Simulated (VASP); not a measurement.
# SrAg2Sn2 in VASP: single point with LDA

Aim: the single point of SrAg2Sn2 with LDA.

All numbers are computed with VASP 6.6.1; they aren't measurements. Logs are shortened: lines on timing, memory, paths and dates and some standing lists are left out, and cuts for length are marked.

## 1. The cell of the first run

The cell holds a disordered packing, 5 atoms: a = 5.511 Å, b = 5.209 Å, c = 4.992 Å, α = 84.76°, β = 83.77°, γ = 77.06°.

## 2. Single point, LDA

INCAR reads:

```
SYSTEM = SrAg2Sn2
PREC = Accurate
ENCUT = 400
EDIFF = 1E-6
ISMEAR = -1
SIGMA = 0.1
LREAL = .False.
LASPH = .True.
NELM = 120
ALGO = Normal
ISIF = 2
LWAVE = .False.
LCHARG = .False.
NBANDS = 38
GGA_COMPAT = .False.
```

KPOINTS reads:

```
Automatic mesh
0
Gamma
  3 3 3
  0 0 0
```

POSCAR reads:

```
SrAg2Sn2
1.0
    5.4551690000      0.4035130000      0.6680330000
    0.7427750000      5.1356660000      0.4572110000
   -0.0660000000      0.0272410000      4.9919880000
Sr Sn Ag
1 2 2
Direct
    0.2022263996      0.7857664821      0.5529831026
    0.8085226618      0.4088334824      0.5443037955
    0.4030689196      0.2168836822      0.8506038186
    0.6575212528      0.6867801533      0.0343285409
    0.9040410909      0.1287049343      0.0644657812
```

Potentials or basis: VASP PAW LDA potentials, release 64 (Sr_sv, Sn_d, Ag).

The run is started by

```bash
$ cat potpaw_LDA.64/Sr_sv/POTCAR potpaw_LDA.64/Sn_d/POTCAR potpaw_LDA.64/Ag/POTCAR > POTCAR
$ mpirun -np 1 vasp_std > vasp.out
```

OUTCAR:

```text
SYSTEM = SrAg2Sn2
   PREC = Accurate
   ENCUT = 400
   EDIFF = 1E-6
   ISMEAR = -1
   LREAL = .False.
   LASPH = .True.
   NELM = 120
   ISIF = 2

 ion  position               nearest neighbor table
   1  0.202  0.786  0.553-   3 3.21   2 3.24   3 3.25   5 3.26   5 3.32   4 3.39   2 3.47   2 3.48
                             4 3.58   4 3.74   3 4.17   4 4.31
   2  0.809  0.409  0.544-   5 2.86   3 2.88   5 2.90   4 2.90   4 2.92   1 3.24   1 3.47   1 3.48
                             3 3.66
   3  0.403  0.217  0.851-   2 2.88   4 2.92   5 2.96   5 2.99   1 3.21   1 3.25   4 3.32   2 3.66
                             1 4.17
   4  0.658  0.687  0.034-   2 2.90   5 2.92   3 2.92   2 2.92   5 2.95   3 3.32   1 3.39   1 3.58
                             1 3.74   1 4.31
   5  0.904  0.129  0.064-   2 2.86   2 2.90   4 2.92   4 2.95   3 2.96   3 2.99   1 3.26   1 3.32

  Warning from LATTYP: Got some problem with cell dimensions!
  Tried to take original basis but could not verify dimensions!
  LATTYP: Found a triclinic cell.
 ALAT       =     4.9924985993
 B/A-ratio  =     2.4419188802
 C/A-ratio  =     3.4417866282
 COS(alpha) =     0.0024727166
 COS(beta)  =     0.6712276171
 COS(gamma) =     0.7309800663

  Lattice vectors:

 A1 = (   0.0660000000,  -0.0272410000,  -4.9919880000)
 A2 = (   6.3299440000,   5.4846970000,  -8.8587320000)
 A3 = (  -6.8087190000, -10.7293270000, -11.5664310000)

Analysis of symmetry for initial positions (statically):
=====================================================================
 Subroutine PRICEL returns:
 Original cell was already a primitive cell.

 Routine SETGRP: Setting up the symmetry group for a
 triclinic supercell.

 Subroutine GETGRP returns: Found  1 space group operations
 (whereof  1 operations were pure point group operations)
 out of a pool of  2 trial point group operations.

The static configuration has the point symmetry C_1 .

Analysis of symmetry for dynamics (positions and initial velocities):
=====================================================================
 Subroutine PRICEL returns:
 Original cell was already a primitive cell.

 Routine SETGRP: Setting up the symmetry group for a
 triclinic supercell.

 Subroutine GETGRP returns: Found  1 space group operations
 (whereof  1 operations were pure point group operations)
 out of a pool of  2 trial point group operations.

The dynamic configuration has the point symmetry C_1 .

 Subroutine INISYM returns: Found  1 space group operations
 (whereof  1 operations are pure point group operations),
 and found     1 'primitive' translations

----------------------------------------------------------------------------------------

                                     Primitive cell

  volume of cell :     138.5188

  direct lattice vectors                    reciprocal lattice vectors
     5.455169000  0.403513000  0.668033000     0.184990977 -0.026986227  0.002593062
     0.742775000  5.135666000  0.457211000    -0.014410565  0.196913548 -0.001265071
    -0.066000000  0.027241000  4.991988000    -0.023435835 -0.014423783  0.200089855

  length of vectors
     5.510713171  5.209205492  4.992498599     0.186966954  0.197444195  0.201973349

  position of ions in fractional coordinates (direct lattice)
     0.202226400  0.785766482  0.552983103
     0.808522662  0.408833482  0.544303795
     0.403068920  0.216883682  0.850603819
     0.657521253  0.686780153  0.034328541
     0.904041091  0.128704934  0.064465781

  ion indices of the primitive-cell ions
   primitive index   ion index
                 1           1
                 2           2
                 3           3
                 4           4
                 5           5

----------------------------------------------------------------------------------------

 KPOINTS: Automatic mesh

Automatic generation of k-mesh.
 Grid dimensions read from file:
 generate k-points for:    3    3    3

 Generating k-lattice:

  Cartesian coordinates                     Fractional coordinates (reciprocal lattice)
     0.061663659 -0.008995409  0.000864354     0.333333333  0.000000000  0.000000000
    -0.004803522  0.065637849 -0.000421690     0.000000000  0.333333333  0.000000000
    -0.007811945 -0.004807928  0.066696618     0.000000000 -0.000000000  0.333333333

  Length of vectors
     0.062322318  0.065814732  0.067324450

  Shift w.r.t. Gamma in fractional coordinates (k-lattice)
     0.000000000  0.000000000  0.000000000

 Subroutine IBZKPT returns following result:
 ===========================================

 Found     14 irreducible k-points:

 Following reciprocal coordinates:
            Coordinates               Weight
  0.000000  0.000000  0.000000      1.000000
  0.333333  0.000000 -0.000000      2.000000
  0.000000  0.333333  0.000000      2.000000
  0.333333  0.333333 -0.000000      2.000000
 -0.333333  0.333333  0.000000      2.000000
  0.000000 -0.000000  0.333333      2.000000
  0.333333  0.000000  0.333333      2.000000
 -0.333333 -0.000000  0.333333      2.000000
 -0.000000  0.333333  0.333333      2.000000
  0.333333  0.333333  0.333333      2.000000
 -0.333333  0.333333  0.333333      2.000000
 -0.000000 -0.333333  0.333333      2.000000
  0.333333 -0.333333  0.333333      2.000000
 -0.333333 -0.333333  0.333333      2.000000
   k-points           NKPTS =     14   k-points in BZ     NKDIM =     14   number of bands    NBANDS=     38
   number of dos      NEDOS =    301   number of ions     NIONS =      5
   total plane-waves  NPLWV =  46656
   dimension x,y,z NGX =    36 NGY =   36 NGZ =   36
   dimension x,y,z NGXF=    72 NGYF=   72 NGZF=   72
   ions per type =               1   2   2
   NGX,Y,Z   is equivalent  to a cutoff of  10.86, 11.49, 11.99 a.u.
   NGXF,Y,Z  is equivalent  to a cutoff of  21.72, 22.98, 23.98 a.u.
 SYSTEM =  SrAg2Sn2
   PREC   = accura    normal or accurate (medium, high low for compatibility)
   ISTART =      0    job   : 0-new  1-cont  2-samecut
   ICHARG =      2    charge: 1-file 2-atom 10-const
   ISPIN  =      1    spin polarized calculation?
   LNONCOLLINEAR =      F non collinear calculations
   LSORBIT =      F    spin-orbit coupling
   LASPH  =      T    aspherical Exc in radial PAW
   ENCUT  =  400.0 eV  29.40 Ry    5.42 a.u.   8.99  8.49  8.14*2*pi/ulx,y,z
   NELM   =    120;   NELMIN=  2; NELMDL= -5     # of ELM steps
   EDIFF  = 0.1E-05   stopping-criterion for ELM
   LREAL  =      F    real-space projection
   EDIFFG = 0.1E-04   stopping-criterion for IOM
   NSW    =      0    number of steps for IOM
   IBRION =     -1    ionic relax: 0-MD 1-quasi-New 2-CG
   NFREE  =      0    steps in history (QN), initial steepest desc. (CG)
   ISIF   =      2    stress and relaxation
   ISYM   =      2    0-nonsym 1-usesym 2-fastsym
   POTIM  = 0.5000    time-step for ionic-motion
   TEBEG  =    0.0;   TEEND  =   0.0 temperature during run
   PSTRESS=    0.0 pullay stress
   NELECT =      60.0000    total number of electrons
   NUPDOWN=      -1.0000    fix difference up-down
   EMIN   =  10.00;   EMAX   =-10.00  energy-range for DOS
   EFERMI =   0.00;   METHOD = LEGACY
   ISMEAR =    -1;   SIGMA  =   0.10  broadening in eV -4-tet -1-fermi 0-gaus
   EFERMI_NEDOS =   21; number of points for ismear=-14 and -15
   IALGO  =     38    algorithm
   IMIX   =      4    mixing-type and parameters
     AMIX     =   0.40;   BMIX     =  1.00
     AMIX_MAG =   1.60;   BMIX_MAG =  1.00
  volume/ion in A,a.u.               =      27.70       186.95
  Fermi-wavevector in a.u.,A,eV,Ry     =   1.238670  2.340747 20.875470  1.534304
  Thomas-Fermi vector in A             =   2.373186
   LORBIT       =      0    0 simple, 1 ext, 2 COOP (PROOUT), +10 PAW based schemes
   GGA     = CA    functional components
   LHFCALC =     F    Hartree Fock is set to
   AEXX    =    0.0000 exact exchange contribution
   IVDW    =     0    specifies the selected vdW correction
   LEPSILON=     F    determine dielectric tensor
   LRPA    =     F    only Hartree local field effects (RPA)
 non-spin polarized calculation
  energy-cutoff  :      400.00
  volume of cell :      138.52
 maximum number of plane-waves:      2536
   NGX = 17   NGY = 17   NGZ = 17

 number of electron      59.9999991 magnetization

 Free energy of the ion-electron system (eV)
  ---------------------------------------------------
  ext. energy  EPLUGINS =         0.00000000
  ---------------------------------------------------
  free energy    TOTEN  =       -18.82768234 eV

  energy without entropy =      -18.74493513  energy(sigma->0) =      -18.78630873

 E-fermi :   5.1005     XC(G=0): -10.0645

 val. band max:        5.0251714203   @ k =  -0.3333  -0.3333   0.3333
 cond. band min:       5.1061887789   @ k =  -0.3333   0.3333   0.0000
 fundamental gap:      0.0810173586
 Fermi energy:         5.1004882561

 k-point     1 :       0.0000    0.0000    0.0000
  band No.  band energies     occupation
      1     -30.1489      2.00000
      2     -16.0701      2.00000
      3     -15.9907      2.00000
      4     -15.9766      2.00000
      5     -15.9547      2.00000
      6     -15.9483      2.00000
[... 30 lines left out ...]
     37       9.0596      0.00000
     38       9.4280      0.00000

 k-point     2 :       0.3333    0.0000   -0.0000
  band No.  band energies     occupation
      1     -30.1488      2.00000
      2     -16.0723      2.00000
      3     -15.9936      2.00000
      4     -15.9789      2.00000
      5     -15.9523      2.00000
      6     -15.9471      2.00000
[... 30 lines left out ...]
     37       9.4332      0.00000
     38       9.9405      0.00000

 k-point     3 :       0.0000    0.3333    0.0000
  band No.  band energies     occupation
      1     -30.1486      2.00000
      2     -16.0693      2.00000
      3     -15.9884      2.00000
      4     -15.9755      2.00000
      5     -15.9536      2.00000
      6     -15.9471      2.00000
[... 30 lines left out ...]
     37       9.3117      0.00000
     38       9.9590      0.00000

 k-point     4 :       0.3333    0.3333   -0.0000
  band No.  band energies     occupation
      1     -30.1485      2.00000
      2     -16.0717      2.00000
      3     -15.9925      2.00000
      4     -15.9767      2.00000
      5     -15.9505      2.00000
      6     -15.9471      2.00000
[... 30 lines left out ...]
     37       9.2096      0.00000
     38       9.6847      0.00000
[... 293 lines left out ...]
      4     -15.9751      2.00000
      5     -15.9531      2.00000
      6     -15.9478      2.00000
[... 30 lines left out ...]
     37       9.7866      0.00000
     38      10.2551      0.00000

 k-point    13 :       0.3333   -0.3333    0.3333
  band No.  band energies     occupation
      1     -30.1481      2.00000
      2     -16.0722      2.00000
      3     -15.9934      2.00000
      4     -15.9759      2.00000
      5     -15.9503      2.00000
      6     -15.9466      2.00000
[... 30 lines left out ...]
     37       9.9564      0.00000
     38      10.9098      0.00000

 k-point    14 :      -0.3333   -0.3333    0.3333
  band No.  band energies     occupation
      1     -30.1481      2.00000
      2     -16.0712      2.00000
      3     -15.9923      2.00000
      4     -15.9764      2.00000
      5     -15.9499      2.00000
      6     -15.9471      2.00000
[... 30 lines left out ...]
     37      10.0368      0.00000
     38      10.1841      0.00000

------------------------ aborting loop because EDIFF is reached ----------------------------------------

  FORCE on cell =-STRESS in cart. coord.  units (eV):
  Direction    XX          YY          ZZ          XY          YZ          ZX
  --------------------------------------------------------------------------------------
  -------------------------------------------------------------------------------------
  Total       -5.4122471     -1.4670451     -2.4216839      0.4443621     -0.2287685     -0.5164924
  in kB      -62.6007421    -16.9685728    -28.0104001      5.1397130     -2.6460506     -5.9740080
  external PRESSURE =     -35.8599050 kB  Pullay stress =       0.0000000 kB

 VOLUME and BASIS-vectors are now :
 -----------------------------------------------------------------------------
  energy-cutoff  :      400.00
  volume of cell :      138.52
      direct lattice vectors                 reciprocal lattice vectors
     5.455169000  0.403513000  0.668033000     0.184990977 -0.026986227  0.002593062
     0.742775000  5.135666000  0.457211000    -0.014410565  0.196913548 -0.001265071
    -0.066000000  0.027241000  4.991988000    -0.023435835 -0.014423783  0.200089855

 POSITION                                       TOTAL-FORCE (eV/Angst)
 -----------------------------------------------------------------------------------
      1.65033      4.13210      3.25484        -0.062424      0.224511     -0.424829
      4.67837      2.44071      3.44420        -0.160799     -0.185204     -0.467945
      2.30377      1.29966      4.61463         0.267001     -0.447474      0.964366
      4.09475      3.79333      0.92462         0.144239      0.239164     -0.113381
      5.02304      1.02753      0.98459        -0.188017      0.169004      0.041790
 -----------------------------------------------------------------------------------
    total drift:                                0.000286     -0.000090      0.002598

  FREE ENERGIE OF THE ION-ELECTRON SYSTEM (eV)
  ---------------------------------------------------
  free  energy   TOTEN  =       -18.8276823381 eV

  energy  without entropy=      -18.7449351257  energy(sigma->0) =      -18.78630873
```

Wall time 43 s (1 thread of Intel Xeon 8481C, shared host); peak memory 0.2 GiB.

What came out:

```
Free energy            : -18.8277 eV
Pressure               : -3.6 GPa
Largest force          : 1.096 eV/Å
Band gap on the k mesh : zero (bands 30 and 31 overlap by 0.19 eV)
```

Forces on the atoms (eV/Å):
```
Sr  -0.062  0.225 -0.425
Sn  -0.161 -0.185 -0.468
Sn   0.267 -0.447  0.964
Ag   0.144  0.239 -0.113
Ag  -0.188  0.169  0.042
```

Caveat: the k points lie up to 0.42 Å⁻¹ apart; spin-orbit coupling is left out, which moves the levels of the heavy elements.

The gap in the log of VASP goes by the Fermi energy; the results here count the filled bands.